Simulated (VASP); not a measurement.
Here is a VASP 6.6.1 calculation.

File INCAR:

```
SYSTEM = LiTlS2
ALGO     = Normal         ! electronic algorithm
EDIFF    = 1E-7           ! SCF threshold, eV
ENCUT    = 520            ! plane-wave cutoff, eV
GGA      = PE             ! functional
ISIF     = 2              ! what is computed and relaxed
ISMEAR   = -1             ! smearing method
LASPH    = .TRUE.         ! aspherical terms in the spheres
LCHARG   = .FALSE.        ! write CHGCAR
LREAL    = .FALSE.        ! projectors in reciprocal space
LWAVE    = .FALSE.        ! write WAVECAR
NBANDS   = 22             ! bands
NELM     = 100            ! most SCF steps
PREC     = Accurate       ! precision mode
SIGMA    = 0.02           ! smearing width, eV
```

The input KPOINTS:

```
k-points
0
G
  12 12 4
  0 0 0
```

The input POSCAR:

```
LiTlS2
1.0
    4.1522471855      0.0000000000      0.0000000000
   -2.0761235927      3.5199212466      0.0000000000
    0.0000000000      0.0000000000      6.6911618595
Li Tl S
1 1 2
Direct
    0.3356037897      0.6712075793     -0.0306538876
    0.6631948425      0.3263896850      0.5314769331
    0.3289379516      0.6578759033      0.3565247996
    0.6722634162      0.3445268324      0.8926521550
```

Potentials or basis: VASP PAW PBE potentials, release 64 (Li_sv, Tl_d, S).

Launch:

```sh
$ cat potpaw_PBE.64/Li_sv/POTCAR potpaw_PBE.64/Tl_d/POTCAR potpaw_PBE.64/S/POTCAR > POTCAR
$ mpirun -np 1 vasp_std > vasp.out
```

Estimate the band gap on the k mesh.

0.03 eV.

Predict the largest force.

0.194 eV/Å.

Forces in eV/Å, atoms in the order of the input:
```
Li   0.000 -0.002 -0.019
Tl   0.000  0.004 -0.035
S    0.000 -0.006 -0.140
S    0.000  0.004  0.194
```

Caveat: the cell differs from its parent crystal (uniaxial x strain +2.2%); the smearing spreads over this small gap; spin-orbit coupling is left out, which moves the levels of the heavy elements. A k mesh can miss the band edges.

Run time: the PBE single point behind this (4 atoms in its input) took 2.5 min of wall time on one MPI rank of Intel Xeon 6975P-C (Granite Rapids). The host was shared with other jobs.
